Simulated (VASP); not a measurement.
# YAl15N15 (a cell with a defect) in VASP: single point with PBE

Aim: the single point of YAl15N15 (a cell with a defect) with PBE.

All numbers are computed with VASP 6.6.1; they aren't measurements. Logs are shortened: lines on timing, memory, paths and dates and some standing lists are left out, and cuts for length are marked.

## Step 1: The cell of the first run

The cell holds a defect, 31 atoms: a = 6.260 Å, b = 6.260 Å, c = 10.035 Å, α = 90.00°, β = 90.00°, γ = 120.00°.

## Step 2: Single point, PBE

INCAR reads:

```
ALGO = Normal ; EDIFF = 1E-6
ENCUT = 520 ; GGA = PE
GGA_COMPAT = F ; ISIF = 2
ISMEAR = -1 ; LASPH = T
LCHARG = F ; LREAL = Auto
LWAVE = F ; NBANDS = 86
NELECT = 128.0 ; NELM = 120
PREC = Accurate ; SIGMA = 0.01
```

KPOINTS reads:

```
Automatic mesh
0
Gamma
  1 1 1
  0.25 0.25 0.25
```

POSCAR reads:

```
YAl15N15
1.0
    6.2595139100      0.0000000600      0.0000000000
   -3.1297570100      5.4208980300      0.0000000000
    0.0000000000      0.0000000000     10.0348065900
Al Y N
15 1 15
Direct
    0.3351843109      0.1647046000      0.2416302284
    0.3546891935      0.1446479646      0.7633130881
    0.1648087597      0.3330026114      1.0016379031
    0.3337106528      0.6651919190      0.2434948270
    0.1653997917      0.8290812513      0.4861332875
    0.3550816971      0.7151626560      0.7610177473
    0.1559327855      0.8278928837      1.0030295324
    0.8355539567      0.1670680909      0.2436733358
    0.6714613848      0.3335040954      0.4859926623
    0.7838408353      0.1429653164      0.7600939490
    0.6703945305      0.3421774119      1.0029649058
    0.8331637641      0.6657462975      0.2458072449
    0.6666533753      0.8344632533      0.4853576442
    0.8303789513      0.6679976606      0.7495062623
    0.6688636137      0.8301314528      1.0035017326
    0.1761953399      0.3284539077      0.5298364192
    0.1694669326      0.3312415610      0.1865610814
    0.3300472851      0.1679036187      0.9400248348
    0.3434071257      0.1569915716      0.4296579650
    0.3371307586      0.6770196685      0.4318722349
    0.1665452013      0.8292912179      0.1869676225
    0.3295144096      0.6660933774      0.9381789019
    0.1634649599      0.8335980277      0.6828017252
    0.8258407280      0.1635519292      0.4320329691
    0.6701811011      0.3328655621      0.1868600206
    0.8318377380      0.1687120665      0.9373265658
    0.6660060422      0.3351763141      0.6827353390
    0.8318087861      0.6674025998      0.4372402852
    0.6691635549      0.8319640970      0.1879254984
    0.8300401733      0.6682810593      0.9348837137
    0.6642925700      0.8324658673      0.6826167621
```

Potentials or basis: VASP PAW PBE potentials, release 64 (Al, Y_sv, N).

Launch:

```
$ cat potpaw_PBE.64/Al/POTCAR potpaw_PBE.64/Y_sv/POTCAR potpaw_PBE.64/N/POTCAR > POTCAR
$ mpirun -np 1 vasp_std > vasp.out
```

OUTCAR:

```text
EDIFF = 1E-6
   ENCUT = 520
   GGA = PE
   ISIF = 2
   ISMEAR = -1
   LASPH = T
   LREAL = Auto
   NELECT = 128.0
   NELM = 120
   PREC = Accurate

 ion  position               nearest neighbor table
   1  0.335  0.165  0.242-  17 1.88  19 1.89  25 1.90  21 1.90  11 3.01   7 3.01   3 3.03   5 3.05
                             9 3.06   4 3.12   8 3.12  12 3.13  12 3.13   8 3.13   4 3.14  16 3.38
   2  0.355  0.145  0.763-  18 1.79  23 1.88  27 1.88   6 2.69  10 2.69  11 2.96   7 2.97  16 3.06
                            14 3.14  14 3.15   3 3.15   5 3.27   9 3.28
   3  0.165  0.333  0.002-  17 1.86  18 1.89  22 1.91  26 1.92   8 3.01   4 3.02   1 3.03  11 3.12
                             7 3.13  15 3.13  15 3.13   7 3.13  11 3.14   2 3.15   6 3.18  10 3.18
   4  0.334  0.665  0.243-  21 1.88  20 1.89  17 1.90  29 1.90  15 3.02   3 3.02  13 3.02   5 3.03
                             7 3.04   8 3.12   1 3.12  12 3.12  12 3.14   1 3.14   8 3.14  16 3.40
   5  0.165  0.829  0.486-  20 1.84  19 1.87  28 1.87  23 1.97  12 3.01   4 3.03   1 3.05   9 3.10
                            13 3.12  16 3.12  13 3.14   9 3.16  16 3.20  14 3.21   6 3.22   2 3.27
   6  0.355  0.715  0.761-  22 1.80  31 1.87  23 1.87  10 2.68   2 2.69   7 2.97  15 2.98  16 3.13
                            14 3.14  14 3.15   3 3.18   5 3.22  13 3.25
   7  0.156  0.828  0.003-  21 1.85  30 1.89  22 1.93  18 1.95   2 2.97   6 2.97  12 3.00   1 3.01
                             4 3.04  11 3.04  15 3.06  14 3.10   3 3.13   3 3.13  15 3.20  11 3.22
   8  0.836  0.167  0.244-  25 1.88  24 1.89  17 1.90  29 1.90   3 3.01   9 3.02  13 3.02  15 3.02
                            11 3.04   4 3.12   1 3.12  12 3.13  12 3.13   1 3.13   4 3.14  16 3.41
   9  0.671  0.334  0.486-  24 1.84  19 1.87  28 1.88  27 1.97  12 3.01   8 3.02   1 3.06   5 3.10
                            13 3.11  16 3.12  13 3.15   5 3.16  16 3.21  14 3.21  10 3.21   2 3.28
  10  0.784  0.143  0.760-  26 1.80  27 1.87  31 1.87   6 2.68   2 2.69  11 2.98  15 2.98  14 3.13
                            16 3.14  14 3.15   3 3.18   9 3.21  13 3.23
  11  0.670  0.342  0.003-  25 1.85  30 1.90  26 1.93  18 1.95   2 2.96  10 2.98  12 3.00   1 3.01
                             8 3.04   7 3.04  15 3.06  14 3.10   3 3.12   3 3.14  15 3.20   7 3.22
  12  0.833  0.666  0.246-  29 1.88  25 1.90  21 1.90  28 1.92   7 3.00  11 3.00   9 3.01   5 3.01
                            13 3.01  15 3.01   4 3.12   1 3.13   8 3.13   8 3.13   1 3.13   4 3.14
  13  0.667  0.834  0.485-  24 1.86  28 1.86  20 1.87  31 1.98  12 3.01   8 3.02   4 3.02   9 3.11
                             5 3.12   5 3.14   9 3.15  16 3.15  16 3.17  14 3.20  10 3.23   6 3.25
  14  0.830  0.668  0.750-  30 1.86  31 1.91  27 1.92  23 1.93  15 3.09   7 3.10  11 3.10  10 3.13
                             6 3.14   2 3.14   2 3.15   6 3.15  10 3.15  13 3.20   9 3.21   5 3.21
  15  0.669  0.830  0.004-  29 1.85  30 1.88  26 1.95  22 1.95   6 2.98  10 2.98  12 3.01   4 3.02
                             8 3.02   7 3.06  11 3.06  14 3.09   3 3.13   3 3.13  11 3.20   7 3.20
  16  0.176  0.328  0.530-  19 2.09  20 2.13  24 2.14   2 3.06   9 3.12   5 3.12   6 3.13  10 3.14
                            13 3.15  13 3.17   5 3.20   9 3.21   1 3.38   4 3.40   8 3.41
  17  0.169  0.331  0.187-   3 1.86   1 1.88   4 1.90   8 1.90
  18  0.330  0.168  0.940-   2 1.79   3 1.89   7 1.95  11 1.95
  19  0.343  0.157  0.430-   9 1.87   5 1.87   1 1.89  16 2.09
  20  0.337  0.677  0.432-   5 1.84  13 1.87   4 1.89  16 2.13
  21  0.167  0.829  0.187-   7 1.85   4 1.88   1 1.90  12 1.90
  22  0.330  0.666  0.938-   6 1.80   3 1.91   7 1.93  15 1.95
  23  0.163  0.834  0.683-   6 1.87   2 1.88  14 1.93   5 1.97
  24  0.826  0.164  0.432-   9 1.84  13 1.86   8 1.89  16 2.14
  25  0.670  0.333  0.187-  11 1.85   8 1.88   1 1.90  12 1.90
  26  0.832  0.169  0.937-  10 1.80   3 1.92  11 1.93  15 1.95
  27  0.666  0.335  0.683-  10 1.87   2 1.88  14 1.92   9 1.97
  28  0.832  0.667  0.437-  13 1.86   5 1.87   9 1.88  12 1.92
  29  0.669  0.832  0.188-  15 1.85  12 1.88   8 1.90   4 1.90
  30  0.830  0.668  0.935-  14 1.86  15 1.88   7 1.89  11 1.90
  31  0.664  0.832  0.683-   6 1.87  10 1.87  14 1.91  13 1.98

  LATTYP: Found a hexagonal cell.
 ALAT       =     6.2595139100
 C/A-ratio  =     1.6031287308

  Lattice vectors:

 A1 = (   6.2595139100,   0.0000000600,   0.0000000000)
 A2 = (  -3.1297570100,   5.4208980300,   0.0000000000)
 A3 = (   0.0000000000,   0.0000000000,  10.0348065900)

Analysis of symmetry for initial positions (statically):
=====================================================================
 Subroutine PRICEL returns:
 Original cell was already a primitive cell.

 Routine SETGRP: Setting up the symmetry group for a
 hexagonal supercell.

 Subroutine GETGRP returns: Found  1 space group operations
 (whereof  1 operations were pure point group operations)
 out of a pool of 24 trial point group operations.

The static configuration has the point symmetry C_1 .

Analysis of symmetry for dynamics (positions and initial velocities):
=====================================================================
 Subroutine PRICEL returns:
 Original cell was already a primitive cell.

 Routine SETGRP: Setting up the symmetry group for a
 hexagonal supercell.

 Subroutine GETGRP returns: Found  1 space group operations
 (whereof  1 operations were pure point group operations)
 out of a pool of 24 trial point group operations.

The dynamic configuration has the point symmetry C_1 .
[... 87 lines left out ...]

 KPOINTS: Automatic mesh

Automatic generation of k-mesh.
 Grid dimensions read from file:
 generate k-points for:    1    1    1

 Generating k-lattice:

  Cartesian coordinates                     Fractional coordinates (reciprocal lattice)
     0.159756813  0.092235641  0.000000000     1.000000000  0.000000000  0.000000000
    -0.000000002  0.184471279  0.000000000     0.000000000  1.000000000  0.000000000
     0.000000000  0.000000000  0.099653141     0.000000000  0.000000000  1.000000000

  Length of vectors
     0.184471279  0.184471279  0.099653141

  Shift w.r.t. Gamma in fractional coordinates (k-lattice)
     0.250000000  0.250000000  0.250000000

 Subroutine IBZKPT returns following result:
 ===========================================

 Found      6 irreducible k-points:

 Following reciprocal coordinates:
            Coordinates               Weight
  0.250000  0.250000  0.250000      2.000000
 -0.250000  0.500000  0.250000      2.000000
  0.500000  0.250000  0.250000      2.000000
 -0.250000 -0.250000  0.250000      2.000000
  0.250000  0.500000  0.250000      2.000000
  0.500000 -0.250000  0.250000      2.000000
   k-points           NKPTS =      6   k-points in BZ     NKDIM =      6   number of bands    NBANDS=     86
   number of dos      NEDOS =    301   number of ions     NIONS =     31
   total plane-waves  NPLWV = 184320
   dimension x,y,z NGX =    48 NGY =   48 NGZ =   80
   dimension x,y,z NGXF=    96 NGYF=   96 NGZF=  160
   ions per type =              15   1  15
   NGX,Y,Z   is equivalent  to a cutoff of  12.75, 12.75, 13.25 a.u.
   NGXF,Y,Z  is equivalent  to a cutoff of  25.50, 25.50, 26.51 a.u.
 SYSTEM =  unknown system
   PREC   = accura    normal or accurate (medium, high low for compatibility)
   ISTART =      0    job   : 0-new  1-cont  2-samecut
   ICHARG =      2    charge: 1-file 2-atom 10-const
   ISPIN  =      1    spin polarized calculation?
   LNONCOLLINEAR =      F non collinear calculations
   LSORBIT =      F    spin-orbit coupling
   LASPH  =      T    aspherical Exc in radial PAW
   ENCUT  =  520.0 eV  38.22 Ry    6.18 a.u.  11.64 11.64 18.66*2*pi/ulx,y,z
   NELM   =    120;   NELMIN=  2; NELMDL= -5     # of ELM steps
   EDIFF  = 0.1E-05   stopping-criterion for ELM
   LREAL  =      T    real-space projection
   EDIFFG = 0.1E-04   stopping-criterion for IOM
   NSW    =      0    number of steps for IOM
   IBRION =     -1    ionic relax: 0-MD 1-quasi-New 2-CG
   NFREE  =      0    steps in history (QN), initial steepest desc. (CG)
   ISIF   =      2    stress and relaxation
   ISYM   =      2    0-nonsym 1-usesym 2-fastsym
   POTIM  = 0.5000    time-step for ionic-motion
   TEBEG  =    0.0;   TEEND  =   0.0 temperature during run
   PSTRESS=    0.0 pullay stress
   NELECT =     128.0000    total number of electrons
   NUPDOWN=      -1.0000    fix difference up-down
   EMIN   =  10.00;   EMAX   =-10.00  energy-range for DOS
   EFERMI =   0.00;   METHOD = LEGACY
   ISMEAR =    -1;   SIGMA  =   0.01  broadening in eV -4-tet -1-fermi 0-gaus
   EFERMI_NEDOS =   21; number of points for ismear=-14 and -15
   IALGO  =     38    algorithm
   IMIX   =      4    mixing-type and parameters
     AMIX     =   0.40;   BMIX     =  1.00
     AMIX_MAG =   1.60;   BMIX_MAG =  1.00
  volume/ion in A,a.u.               =      10.98        74.12
  Fermi-wavevector in a.u.,A,eV,Ry     =   1.181511  2.232733 18.993310  1.395969
  Thomas-Fermi vector in A             =   2.317783
   LORBIT       =      0    0 simple, 1 ext, 2 COOP (PROOUT), +10 PAW based schemes
   GGA     = PE    functional components
   LHFCALC =     F    Hartree Fock is set to
   AEXX    =    0.0000 exact exchange contribution
   IVDW    =     0    specifies the selected vdW correction
   LEPSILON=     F    determine dielectric tensor
   LRPA    =     F    only Hartree local field effects (RPA)
 non-spin polarized calculation
  energy-cutoff  :      520.00
  volume of cell :      340.50
 maximum number of plane-waves:      9148
 NGX is ok and might be reduce to    48
   NGX = 23   NGY = 23   NGZ = 37

 number of electron     128.0000006 magnetization

 Free energy of the ion-electron system (eV)
  ---------------------------------------------------
  ext. energy  EPLUGINS =         0.00000000
  ---------------------------------------------------
  free energy    TOTEN  =      -249.65814201 eV

  energy without entropy =     -249.65814201  energy(sigma->0) =     -249.65814201

 E-fermi :   5.8947     XC(G=0): -10.7140

 val. band max:        5.6058482952   @ k =   0.2500   0.5000   0.2500
 cond. band min:       6.5598875867   @ k =  -0.2500  -0.2500   0.2500
 fundamental gap:      0.9540392915
 Fermi energy:         5.8946887968

 k-point     1 :       0.2500    0.2500    0.2500
  band No.  band energies     occupation
      1     -34.3447      2.00000
      2     -14.7598      2.00000
      3     -14.7048      2.00000
      4     -14.6936      2.00000
      5      -8.9732      2.00000
      6      -8.4794      2.00000
[... 463 lines left out ...]
     75      12.3531      0.00000
     76      12.4052      0.00000
 [bands above 76 left out]

------------------------ aborting loop because EDIFF is reached ----------------------------------------

  FORCE on cell =-STRESS in cart. coord.  units (eV):
  Direction    XX          YY          ZZ          XY          YZ          ZX
  --------------------------------------------------------------------------------------
  -------------------------------------------------------------------------------------
  Total      -17.4349146    -19.3933381    -10.2783682     -1.9769314      0.3780175     -1.0176480
  in kB      -82.0369584    -91.2519797    -48.3630742     -9.3021071      1.7786958     -4.7883658
  external PRESSURE =     -73.8840041 kB  Pullay stress =       0.0000000 kB

 VOLUME and BASIS-vectors are now :
 -----------------------------------------------------------------------------
  energy-cutoff  :      520.00
  volume of cell :      340.50
      direct lattice vectors                 reciprocal lattice vectors
     6.259513910  0.000000060  0.000000000     0.159756813  0.092235641  0.000000000
    -3.129757010  5.420898030  0.000000000    -0.000000002  0.184471279  0.000000000
     0.000000000  0.000000000 10.034806590     0.000000000  0.000000000  0.099653141

 POSITION                                       TOTAL-FORCE (eV/Angst)
 -----------------------------------------------------------------------------------
      1.58261      0.89285      2.42471         0.114411     -0.103867      0.009237
      1.76747      0.78412      7.65970         0.157972     -0.097839     -0.081372
     -0.01059      1.80517      0.01644        -0.119292      0.087847     -0.008018
      0.00698      3.60594      2.44342         0.106621     -0.060874     -0.020748
     -1.55950      4.49436      4.87825        -0.163280      0.108330      0.019111
     -0.01565      3.87682      7.63667        -0.081760     -0.102740      0.030060
[... 23 lines left out ...]
      3.10409      3.62268      9.38138         0.144364     -0.091737     -0.009518
      1.55273      4.51271      6.84993         0.024816     -0.001819     -0.100360
 -----------------------------------------------------------------------------------
    total drift:                                0.000431      0.004130     -0.000715

  FREE ENERGIE OF THE ION-ELECTRON SYSTEM (eV)
  ---------------------------------------------------
  free  energy   TOTEN  =      -249.6581420064 eV

  energy  without entropy=     -249.6581420064  energy(sigma->0) =     -249.65814201
```

Wall time 9.5 min (1 thread of Intel Xeon 8481C, shared host); peak memory 0.5 GiB.

What came out:

```yaml
Free_energy: -249.6581 eV
Largest_force: 0.422 eV/Å
```

Forces in eV/Å, atoms in the order of the input:
```
Al   0.114 -0.104  0.009
Al   0.158 -0.098 -0.081
Al  -0.119  0.088 -0.008
Al   0.107 -0.061 -0.021
Al  -0.163  0.108  0.019
Al  -0.082 -0.103  0.030
Al  -0.076  0.046  0.020
Al   0.146 -0.077 -0.009
Al  -0.151  0.095  0.024
Al   0.066  0.100  0.027
Al  -0.083  0.056 -0.017
Al   0.165 -0.042 -0.004
Al  -0.136  0.076  0.006
Al   0.137 -0.068  0.003
Al  -0.096  0.042 -0.014
Y   -0.384  0.168  0.048
N   -0.192  0.089  0.008
N    0.151 -0.065 -0.055
N    0.158 -0.088 -0.129
N    0.369 -0.063 -0.014
N   -0.189  0.116  0.023
N    0.154 -0.061  0.017
N   -0.093  0.184  0.040
N    0.184 -0.225  0.073
N   -0.165  0.099  0.034
N    0.168 -0.091  0.090
N   -0.263 -0.007  0.017
N    0.156 -0.103  0.001
N   -0.209  0.082 -0.027
N    0.144 -0.092 -0.010
N    0.025 -0.002 -0.100
```

Caveat: the k points lie up to 0.58 Å⁻¹ apart; the cell carries a net charge on a neutralising background, which shifts energy and pressure; the cell is charged against a uniform background, so pressure and absolute levels hang on convention.
